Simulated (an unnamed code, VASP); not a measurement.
SiC: VASP beside the unnamed code

File POSCAR:

```
SiC
1.0
    3.1620000000      0.0000000000      0.0000000000
   -1.5810000000      2.7383723268      0.0000000000
    0.0000000000      0.0000000000     28.0000000000
C Si
1 1
Direct
    0.3333333333      0.6666666667      0.5000000000
    0.6666666667      0.3333333333      0.5000000000
```

Contents of INCAR.step1:

```
SYSTEM = SiC
PREC = Accurate ; ENCUT = 580
ISMEAR = 0 ; SIGMA = 0.02
LREAL = .False. ; LASPH = .True.
NELM = 120 ; LDIPOL = .True.
IDIPOL = 3 ; DIPOL = 0.5 0.5 0.500
NBANDS = 11 ; GGA = PE
ALGO = Normal ; EDIFF = 1E-5
LWAVE = .True. ; LCHARG = .False.
GGA_COMPAT = .False. ; NELMDL = -8
```

INCAR.step2

```
SYSTEM = SiC
PREC = Accurate ; ENCUT = 580
EDIFF = 1E-6 ; ISMEAR = 0
SIGMA = 0.02 ; LREAL = .False.
LASPH = .True. ; NELM = 120
ALGO = Normal ; ISIF = 2
LWAVE = .False. ; LCHARG = .False.
LDIPOL = .True. ; IDIPOL = 3
DIPOL = 0.5 0.5 0.500 ; METAGGA = R2SCAN
LMIXTAU = .True. ; NBANDS = 11
ISTART = 1 ; GGA_COMPAT = .False.
```

File KPOINTS:

```
regular mesh
0
Gamma
  9 9 1
  0 0 0
```

Input for the unnamed code:

```yaml
crystal:
  lattice:
    - [3.162, 0.0, 0.0]
    - [-1.581, 2.7383723268, 0.0]
    - [0.0, 0.0, 28.0]
  atoms:
    - { symbol: C, position: [0.3333333333, 0.6666666667, 0.5] }
    - { symbol: Si, position: [0.6666666667, 0.3333333333, 0.5] }
  periodic: [true, true, false]
basis:
  ecutwfc: 500
kpoints:
  mp_grid: { grid: [9, 9, 1] }
hamiltonian:
  xc: r2scan
scf:
  occupations: { method: gaussian, width: 0.02 }
output:
  forces: true
  stress: true
  eigenvalues: true
```

Alike in both runs: task single point; functional r2SCAN; k mesh 9 × 9 × 1; occupations gaussian, width 0.02 eV; no spin polarisation.

|  | VASP | unnamed code |
| --- | --- | --- |
| version | VASP 6.6.1 | unnamed code |
| potentials or method | VASP PAW PBE potentials, release 64 (C, Si), cutoff 580 eV | scalar-relativistic, plane waves, PAW |
| valence electrons in the cell | 8 | 8 |

|  | VASP | unnamed code | unnamed code less VASP |
| --- | --- | --- | --- |
| gap on the k mesh at the Fermi level (eV) | 2.62 | 2.63 | +0.013 |
| least direct gap on the mesh (eV) | 2.62 | 2.63 | +0.013 |

VASP's potentials were made for PBE, not for r2SCAN.

How long it took:

|  | VASP | unnamed code |
| --- | --- | --- |
| wall time | not given | 9.2 s |
| run on | 1 core | 1 thread |
| processor | Intel Xeon 6975P-C (Granite Rapids) | Arm Neoverse V1 |
| launch command | `mpirun -np 1 vasp_std > vasp.out` | `dft run input.yaml --threads 1 --pin off --max-ram 3072MiB --backend cpu --events-out ev --progress --plain --runs-dir out` |

Each run was timed once on a host shared with other jobs, which can slow it. A run may also have computed things that aren't shown. The unnamed code was a development build.
